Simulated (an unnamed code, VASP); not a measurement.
**SnBi2O5: VASP beside the unnamed code**

Contents of INCAR:

```
SYSTEM = SnBi2O5
  ALGO = Normal
  EDIFF = 1E-6
  EDIFFG = -0.08
  ENCUT = 600
  GGA = PE
  IBRION = 2
  ISIF = 3
  ISMEAR = 0
  LASPH = .TRUE.
  LCHARG = .FALSE.
  LREAL = .FALSE.
  LWAVE = .FALSE.
  NELM = 100
  NSW = 36
  PREC = Accurate
  SIGMA = 0.15
```

File KPOINTS:

```
k-points
0
G
  3 3 3
  0 0 0
```

Contents of POSCAR:

```
SnBi2O5
1.0
   -2.8342593800      2.8342593800      4.1194054100
    2.8342593800     -2.8342593800      4.1194054100
    2.8342593800      2.8342593800     -4.1194054100
Sn Bi O
1 2 5
Direct
    0.0076943500      0.0076943500      0.0000000000
    0.7493696300      0.2493696300      0.5000000000
    0.2493696300      0.7493696300      0.5000000000
    0.7727806000      0.2157532100      0.0000000000
    0.2157532100      0.2157532100      0.4429726200
    0.7727806000      0.7727806000      0.5570273800
    0.2157532100      0.7727806000      0.0000000000
    0.2394967500      0.2394967500      0.0000000000
```

Input for the unnamed code:

```yaml
crystal:
  lattice:
    - [-2.83425938, 2.83425938, 4.11940541]
    - [2.83425938, -2.83425938, 4.11940541]
    - [2.83425938, 2.83425938, -4.11940541]
  atoms:
    - { symbol: Sn, position: [0.00769435, 0.00769435, 0.0] }
    - { symbol: Bi, position: [0.74936963, 0.24936963, 0.5] }
    - { symbol: Bi, position: [0.24936963, 0.74936963, 0.5] }
    - { symbol: O, position: [0.7727806, 0.21575321, 0.0] }
    - { symbol: O, position: [0.21575321, 0.21575321, 0.44297262] }
    - { symbol: O, position: [0.7727806, 0.7727806, 0.55702738] }
    - { symbol: O, position: [0.21575321, 0.7727806, 0.0] }
    - { symbol: O, position: [0.23949675, 0.23949675, 0.0] }
basis:
  ecutwfc: 420
kpoints:
  mp_grid: { grid: [3, 3, 3] }
hamiltonian:
  xc: pbe
scf:
  occupations: { method: gaussian, width: 0.15 }
  lower_state_search: "off"
output:
  forces: true
  stress: true
  eigenvalues: true
relax:
  adjacent_minimum: "off"
  f_tol: 0.08
  max_steps: 16
  cell: { stress_tol: 0.8 }
```

Change from the starting cell: species swapped into the Sr2H5Rh type (I4mm, No. 107).

Alike in both runs: task relaxation of cell and atoms; functional PBE; k mesh 3 × 3 × 3; occupations gaussian, width 0.15 eV; no spin polarisation.

|  | VASP | unnamed code |
| --- | --- | --- |
| version | VASP 6.6.1 | unnamed code |
| potentials or method | VASP PAW PBE potentials, release 64 (Sn_d, Bi_d, O), cutoff 600 eV | scalar-relativistic, plane waves, PAW |
| valence electrons in the cell | 74 | 74 |

```tsv
	VASP	unnamed code	unnamed code less VASP
gap on the k mesh at the Fermi level, each at its own relaxed structure (eV)	1.82	1.85	+0.029
relaxed volume (Å³/atom)	19.39	19.61	+0.225
relaxed cell length with the largest relative difference (Å)	6.338	6.385	+0.0475
```

The k mesh is coarse, so the values compare programs but aren't converged. Spin-orbit coupling is off throughout. Noted on VASP's run: the volume moved by over 15 %.

Cost of the runs:

|  | VASP | unnamed code |
| --- | --- | --- |
| wall time | not given | 77 s |
| run on | 1 core | 1 thread |
| processor | Intel Xeon 6975P-C (Granite Rapids) | Arm Neoverse V2 |
| launch command | `mpirun -np 1 vasp_std > vasp.out` | `dft run input.yaml --threads 1 --pin off --max-ram 2560MiB --backend cpu --events-out ev --progress --plain --runs-dir out` |

Each run was timed once on a shared host, so it is rough. The unnamed code's time covers its whole relaxation, of 15 steps. The unnamed code was a development build. These times show the scale of the cost.
